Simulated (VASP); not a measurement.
# C (a cell with a defect) in VASP: single point with PBE+D3(BJ)

Aim: the single point of C (a cell with a defect) with PBE+D3(BJ).

Everything below comes from runs of VASP 6.6.1. Logs are shortened: lines on timing, memory, paths and dates and some standing lists are left out, and cuts for length are marked.

## Step 1: The cell of the first run

The cell holds a defect, 33 atoms: a = 6.522 Å, b = 6.522 Å, c = 6.799 Å, α = 90.00°, β = 90.00°, γ = 98.24°.

## Step 2: Single point, PBE+D3(BJ)

INCAR reads:

```
SYSTEM = C
ALGO = Normal ; EDIFF = 1E-7
ENCUT = 520 ; GGA = PE
ISIF = 2 ; ISMEAR = 0
IVDW = 12 ; LASPH = .True.
LCHARG = .False. ; LREAL = Auto
LWAVE = .False. ; NBANDS = 88
NELM = 80 ; PREC = Accurate
SIGMA = 0.1
```

KPOINTS reads:

```
Automatic mesh
0
Gamma
  4 4 4
  0.5 0.5 0.5
```

POSCAR reads:

```
C
1.0
   -4.9310759936     -4.2682922371      0.0000000000
    4.9310759936     -4.2682922371      0.0000000000
    0.0000000000      0.0000000000      6.7989836733
C
33
Direct
    0.4162238039      0.1660481827      0.7361907662
    0.0414965169      0.0416074461      0.7432575577
    0.6660381354      0.9161888127      0.7361726753
    0.5416252114      0.5414688560      0.7433312452
    0.1666974758      0.4164985337      0.7463724350
    0.7922895970      0.2922427506      0.7329876404
    0.2914040624      0.7913882450      0.7431509241
    0.9164885582      0.6666649900      0.7463668460
    0.6672690259      0.4244694824      0.2805211913
    0.2918186155      0.2916168340      0.2790103773
    0.9233093448      0.1684420492      0.2804392673
    0.7904525232      0.7928903279      0.2791948166
    0.4170367777      0.6660586954      0.2803383699
    0.0434724899      0.5445598800      0.2761739240
    0.5357646359      0.0367980811      0.2539531028
    0.1649447422      0.9181809537      0.2802024672
    0.8335997960      0.5868059924      0.2802014377
    0.4601722247      0.4600093800      0.2790928896
    0.0857222301      0.3347522596      0.2800650938
    0.9588900363      0.9613264214      0.2790493537
    0.5833808631      0.8284336673      0.2808888934
    0.2072154220      0.7083350565      0.2763027667
    0.7148391769      0.2160385089      0.2535417178
    0.3273679613      0.0845274532      0.2805913489
    0.5837293378      0.3335675066      0.7361191379
    0.2083059707      0.2081392728      0.7433055061
    0.8336002676      0.0837359368      0.7360947225
    0.7081649339      0.7082868140      0.7432969754
    0.3332762937      0.5830805963      0.7464583302
    0.9583748032      0.4583768305      0.7429863407
    0.4575702149      0.9575036986      0.7332287059
    0.0831108771      0.8332877158      0.7464108231
    0.6254269906      0.1257064421      0.0639922113
```

Potentials or basis: VASP PAW PBE potentials, release 64 (C).

Command:

```console
$ cat potpaw_PBE.64/C/POTCAR > POTCAR
$ mpirun -np 1 vasp_std > vasp.out
```

OUTCAR:

```text
SYSTEM = C
   EDIFF = 1E-7
   ENCUT = 520
   GGA = PE
   ISIF = 2
   ISMEAR = 0
   IVDW = 12
   LASPH = .True.
   LREAL = Auto
   NELM = 80
   PREC = Accurate
 IVDW          = 12

 ion  position               nearest neighbor table
   1  0.416  0.166  0.736-  26 1.42  31 1.42  25 1.43
   2  0.041  0.042  0.743-  27 1.42  26 1.42  32 1.42
   3  0.666  0.916  0.736-  28 1.42  31 1.42  27 1.43
   4  0.542  0.541  0.743-  25 1.42  28 1.42  29 1.42
   5  0.167  0.416  0.746-  29 1.42  26 1.42  30 1.42
   6  0.792  0.292  0.733-  30 1.42  27 1.42  25 1.42
   7  0.291  0.791  0.743-  31 1.42  32 1.42  29 1.42
   8  0.916  0.667  0.746-  32 1.42  28 1.42  30 1.42
   9  0.667  0.424  0.281-  18 1.40  17 1.40  23 1.45
  10  0.292  0.292  0.279-  24 1.40  19 1.41  18 1.44
  11  0.923  0.168  0.280-  20 1.40  19 1.40  23 1.45
  12  0.790  0.793  0.279-  21 1.40  17 1.41  20 1.44
  13  0.417  0.666  0.280-  21 1.40  18 1.41  22 1.43
  14  0.043  0.545  0.276-  22 1.40  19 1.43  17 1.43
  15  0.536  0.037  0.254-  21 1.45  24 1.45  33 1.50  23 1.53
  16  0.165  0.918  0.280-  24 1.40  20 1.41  22 1.43
  17  0.834  0.587  0.280-   9 1.40  12 1.41  14 1.43
  18  0.460  0.460  0.279-   9 1.40  13 1.41  10 1.44
  19  0.086  0.335  0.280-  11 1.40  10 1.41  14 1.43
  20  0.959  0.961  0.279-  11 1.40  16 1.41  12 1.44
  21  0.583  0.828  0.281-  12 1.40  13 1.40  15 1.45
  22  0.207  0.708  0.276-  14 1.40  13 1.43  16 1.43
  23  0.715  0.216  0.254-   9 1.45  11 1.45  33 1.50  15 1.53
  24  0.327  0.085  0.281-  10 1.40  16 1.40  15 1.45
  25  0.584  0.334  0.736-   4 1.42   6 1.42   1 1.43
  26  0.208  0.208  0.743-   1 1.42   2 1.42   5 1.42
  27  0.834  0.084  0.736-   2 1.42   6 1.42   3 1.43
  28  0.708  0.708  0.743-   3 1.42   4 1.42   8 1.42
  29  0.333  0.583  0.746-   5 1.42   4 1.42   7 1.42
  30  0.958  0.458  0.743-   6 1.42   8 1.42   5 1.42
  31  0.458  0.958  0.733-   7 1.42   3 1.42   1 1.42
  32  0.083  0.833  0.746-   8 1.42   2 1.42   7 1.42
  33  0.625  0.126  0.064-  15 1.50  23 1.50

  LATTYP: Found a base centered orthorhombic cell.
 ALAT       =     8.5365844742
 B/A-ratio  =     1.1552807820
 C/A-ratio  =     0.7964524563

  Lattice vectors:

 A1 = (  -4.9310759936,  -4.2682922371,   0.0000000000)
 A2 = (   4.9310759936,  -4.2682922371,   0.0000000000)
 A3 = (   0.0000000000,   0.0000000000,   6.7989836733)

Analysis of symmetry for initial positions (statically):
=====================================================================
 Subroutine PRICEL returns:
 Original cell was already a primitive cell.

 Routine SETGRP: Setting up the symmetry group for a
 base centered orthorhombic supercell.

 Subroutine GETGRP returns: Found  1 space group operations
 (whereof  1 operations were pure point group operations)
 out of a pool of  8 trial point group operations.

The static configuration has the point symmetry C_1 .

Analysis of symmetry for dynamics (positions and initial velocities):
=====================================================================
 Subroutine PRICEL returns:
 Original cell was already a primitive cell.

 Routine SETGRP: Setting up the symmetry group for a
 base centered orthorhombic supercell.

 Subroutine GETGRP returns: Found  1 space group operations
 (whereof  1 operations were pure point group operations)
 out of a pool of  8 trial point group operations.

The dynamic configuration has the point symmetry C_1 .

 Subroutine INISYM returns: Found  1 space group operations
 (whereof  1 operations are pure point group operations),
 and found     1 'primitive' translations

----------------------------------------------------------------------------------------

                                     Primitive cell

  volume of cell :     286.2001

  direct lattice vectors                    reciprocal lattice vectors
    -4.931075994 -4.268292237  0.000000000    -0.101397748 -0.117142869  0.000000000
     4.931075994 -4.268292237  0.000000000     0.101397748 -0.117142869  0.000000000
     0.000000000  0.000000000  6.798983673     0.000000000  0.000000000  0.147080806

  length of vectors
     6.521796461  6.521796461  6.798983673     0.154932098  0.154932098  0.147080806

  position of ions in fractional coordinates (direct lattice)
     0.416223804  0.166048183  0.736190766
     0.041496517  0.041607446  0.743257558
     0.666038135  0.916188813  0.736172675
     0.541625211  0.541468856  0.743331245
     0.166697476  0.416498534  0.746372435
     0.792289597  0.292242751  0.732987640
[... 25 lines left out ...]
     0.083110877  0.833287716  0.746410823
     0.625426991  0.125706442  0.063992211

  ion indices of the primitive-cell ions
   primitive index   ion index
                 1           1
                 2           2
                 3           3
                 4           4
                 5           5
                 6           6
[... 25 lines left out ...]
                32          32
                33          33

----------------------------------------------------------------------------------------

 KPOINTS: Automatic mesh

Automatic generation of k-mesh.
 Grid dimensions read from file:
 generate k-points for:    4    4    4

 Generating k-lattice:

  Cartesian coordinates                     Fractional coordinates (reciprocal lattice)
    -0.025349437 -0.029285717  0.000000000     0.250000000 -0.000000000  0.000000000
     0.025349437 -0.029285717  0.000000000    -0.000000000  0.250000000  0.000000000
     0.000000000  0.000000000  0.036770202     0.000000000  0.000000000  0.250000000

  Length of vectors
     0.038733025  0.038733025  0.036770202

  Shift w.r.t. Gamma in fractional coordinates (k-lattice)
     0.500000000  0.500000000  0.500000000

 Subroutine IBZKPT returns following result:
 ===========================================

 Found     32 irreducible k-points:

 Following reciprocal coordinates:
            Coordinates               Weight
  0.125000  0.125000  0.125000      2.000000
 -0.125000 -0.125000  0.125000      2.000000
  0.375000  0.125000  0.125000      2.000000
 -0.375000 -0.125000  0.125000      2.000000
  0.125000  0.375000 -0.125000      2.000000
 -0.125000 -0.375000 -0.125000      2.000000
[... 16 lines left out ...]
 -0.375000  0.125000  0.375000      2.000000
  0.375000 -0.125000  0.375000      2.000000
 [... further k-points ...]
   k-points           NKPTS =     32   k-points in BZ     NKDIM =     32   number of bands    NBANDS=     88
   number of dos      NEDOS =    301   number of ions     NIONS =     33
   total plane-waves  NPLWV = 135000
   dimension x,y,z NGX =    50 NGY =   50 NGZ =   54
   dimension x,y,z NGXF=   100 NGYF=  100 NGZF=  108
   ions per type =              33
   NGX,Y,Z   is equivalent  to a cutoff of  12.75, 12.75, 13.20 a.u.
   NGXF,Y,Z  is equivalent  to a cutoff of  25.49, 25.49, 26.41 a.u.
 SYSTEM =  C
   PREC   = accura    normal or accurate (medium, high low for compatibility)
   ISTART =      0    job   : 0-new  1-cont  2-samecut
   ICHARG =      2    charge: 1-file 2-atom 10-const
   ISPIN  =      1    spin polarized calculation?
   LNONCOLLINEAR =      F non collinear calculations
   LSORBIT =      F    spin-orbit coupling
   LASPH  =      T    aspherical Exc in radial PAW
   ENCUT  =  520.0 eV  38.22 Ry    6.18 a.u.  12.13 12.13 12.64*2*pi/ulx,y,z
   NELM   =     80;   NELMIN=  2; NELMDL= -5     # of ELM steps
   EDIFF  = 0.1E-06   stopping-criterion for ELM
   LREAL  =      T    real-space projection
   EDIFFG = 0.1E-05   stopping-criterion for IOM
   NSW    =      0    number of steps for IOM
   IBRION =     -1    ionic relax: 0-MD 1-quasi-New 2-CG
   NFREE  =      0    steps in history (QN), initial steepest desc. (CG)
   ISIF   =      2    stress and relaxation
   ISYM   =      2    0-nonsym 1-usesym 2-fastsym
   POTIM  = 0.5000    time-step for ionic-motion
   TEBEG  =    0.0;   TEEND  =   0.0 temperature during run
   PSTRESS=    0.0 pullay stress
   NELECT =     132.0000    total number of electrons
   NUPDOWN=      -1.0000    fix difference up-down
   EMIN   =  10.00;   EMAX   =-10.00  energy-range for DOS
   EFERMI =   0.00;   METHOD = LEGACY
   ISMEAR =     0;   SIGMA  =   0.10  broadening in eV -4-tet -1-fermi 0-gaus
   EFERMI_NEDOS =   21; number of points for ismear=-14 and -15
   IALGO  =     38    algorithm
   IMIX   =      4    mixing-type and parameters
     AMIX     =   0.40;   BMIX     =  1.00
     AMIX_MAG =   1.60;   BMIX_MAG =  1.00
  volume/ion in A,a.u.               =       8.67        58.53
  Fermi-wavevector in a.u.,A,eV,Ry     =   1.264861  2.390241 21.767604  1.599874
  Thomas-Fermi vector in A             =   2.398144
   LORBIT       =      0    0 simple, 1 ext, 2 COOP (PROOUT), +10 PAW based schemes
   GGA     = PE    functional components
   LHFCALC =     F    Hartree Fock is set to
   AEXX    =    0.0000 exact exchange contribution
   IVDW    =    12    specifies the selected vdW correction
   LEPSILON=     F    determine dielectric tensor
   LRPA    =     F    only Hartree local field effects (RPA)
 non-spin polarized calculation
 Gauss-broadening in eV      SIGMA  =   0.10
  energy-cutoff  :      520.00
  volume of cell :      286.20
 maximum number of plane-waves:      7728
 NGX is ok and might be reduce to    50
   NGX = 25   NGY = 25   NGZ = 25

 number of electron     132.0000007 magnetization

 Free energy of the ion-electron system (eV)
  ---------------------------------------------------
  ext. energy  EPLUGINS =         0.00000000
  ---------------------------------------------------
  free energy    TOTEN  =      -296.81201024 eV

  energy without entropy =     -296.80089649  energy(sigma->0) =     -296.80645337

 E-fermi :   4.7045     XC(G=0): -10.4171

 val. band max:        4.6967206018   @ k =  -0.3750   0.3750   0.3750
 cond. band min:       4.7341617544   @ k =   0.3750  -0.3750   0.1250
 fundamental gap:      0.0374411526
 Fermi energy:         4.7044993116

 k-point     1 :       0.1250    0.1250    0.1250
  band No.  band energies     occupation
      1     -15.2691      2.00000
      2     -14.5588      2.00000
      3     -13.6067      2.00000
      4     -13.0057      2.00000
      5     -12.7450      2.00000
      6     -12.6865      2.00000
[... 70 lines left out ...]
     77       9.3561      0.00000
     78       9.8035      0.00000

 k-point     2 :      -0.1250   -0.1250    0.1250
  band No.  band energies     occupation
      1     -15.2691      2.00000
      2     -14.5588      2.00000
      3     -13.6067      2.00000
      4     -13.0057      2.00000
      5     -12.7450      2.00000
      6     -12.6865      2.00000
[... 70 lines left out ...]
     77       9.3564      0.00000
     78       9.8037      0.00000
[... 1699 lines left out ...]
     77      10.0047      0.00000
     78      10.1539      0.00000

 k-point    24 :       0.3750   -0.1250    0.3750
  band No.  band energies     occupation
      1     -15.0800      2.00000
      2     -14.3214      2.00000
      3     -13.9661      2.00000
      4     -13.5730      2.00000
      5     -12.8985      2.00000
      6     -12.2889      2.00000
[... 70 lines left out ...]
     77      10.0053      0.00000
     78      10.1542      0.00000

 [... further k-points ...]

 [bands above 78 left out]

------------------------ aborting loop because EDIFF is reached ----------------------------------------

 Edisp (eV)   -5.17785

 E8    (eV) :    -1.4699

  FORCE on cell =-STRESS in cart. coord.  units (eV):
  Direction    XX          YY          ZZ          XY          YZ          ZX
  --------------------------------------------------------------------------------------
  -------------------------------------------------------------------------------------
  Total       8.31471     8.66664     6.70857    -0.01936     0.03605     0.00819
  in kB      46.54659    48.51676    37.55524    -0.10839     0.20183     0.04583
  external pressure =       44.21 kB  Pullay stress =        0.00 kB

 VOLUME and BASIS-vectors are now :
 -----------------------------------------------------------------------------
  energy-cutoff  :      520.00
  volume of cell :      286.20
      direct lattice vectors                 reciprocal lattice vectors
    -4.931075994 -4.268292237  0.000000000    -0.101397748 -0.117142869  0.000000000
     4.931075994 -4.268292237  0.000000000     0.101397748 -0.117142869  0.000000000
     0.000000000  0.000000000  6.798983673     0.000000000  0.000000000  0.147080806

 POSITION                                       TOTAL-FORCE (eV/Angst)
 -----------------------------------------------------------------------------------
     -1.23363     -2.48531      5.00535        -0.002061      0.012173     -0.000222
      0.00055     -0.35471      5.05340         0.002293     -0.002884     -0.000905
      1.23351     -6.75341      5.00523        -0.008815     -0.006345     -0.002846
     -0.00077     -4.62296      5.05390         0.005162     -0.002782     -0.005086
      1.23179     -2.48925      5.07457        -0.004719      0.002208      0.004330
     -2.46577     -4.62910      4.98357         0.009486      0.009953      0.004035
[... 25 lines left out ...]
      3.69918     -3.91146      5.07483        -0.001464      0.013719      0.002093
     -2.46416     -3.20606      0.43508         0.008798     -0.005034     -0.098748
 -----------------------------------------------------------------------------------
    total drift:                               -0.033020     -0.018995     -0.019807

  FREE ENERGIE OF THE ION-ELECTRON SYSTEM (eV)
  ---------------------------------------------------
  free  energy   TOTEN  =      -301.9898605615 eV

  energy  without entropy=     -301.9787468189  energy(sigma->0) =     -301.98430369
```

It took 29 min on 1 thread of Oxide Virtual Turin-like, shared host; peak memory 0.61 GiB.

What came out:

| Property | Result |
| --- | --- |
| Free energy | -301.9899 eV |
| Pressure | 4.4 GPa |
| Largest force | 0.099 eV/Å |
| Band gap on the k mesh | zero (bands 66 and 67 overlap by 0.04 eV) |
| Dispersion energy per atom | -0.157 eV |

Forces on the atoms (eV/Å):
```
C   -0.002  0.012  0.000
C    0.002 -0.003 -0.001
C   -0.009 -0.006 -0.003
C    0.005 -0.003 -0.005
C   -0.005  0.002  0.004
C    0.009  0.010  0.004
C    0.001 -0.006  0.002
C    0.006 -0.014  0.003
C   -0.008  0.022 -0.002
C   -0.005  0.000 -0.001
C   -0.008  0.013  0.005
C   -0.010 -0.008 -0.001
C    0.003  0.002  0.000
C    0.010 -0.012  0.002
C    0.006  0.044  0.042
C   -0.003 -0.004 -0.003
C   -0.006 -0.009  0.003
C   -0.008 -0.004  0.002
C    0.004  0.004  0.000
C    0.015  0.008 -0.001
C   -0.007 -0.002  0.006
C   -0.002  0.011 -0.001
C   -0.005 -0.052  0.044
C   -0.002  0.000  0.004
C   -0.005 -0.012  0.000
C    0.004 -0.007 -0.002
C    0.000  0.003 -0.004
C    0.005  0.000  0.000
C   -0.003  0.001  0.002
C   -0.004  0.004 -0.004
C    0.015  0.001  0.000
C   -0.001  0.014  0.002
C    0.009 -0.005 -0.099
```

The gap in the log of VASP goes by the Fermi energy; the results here count the filled bands.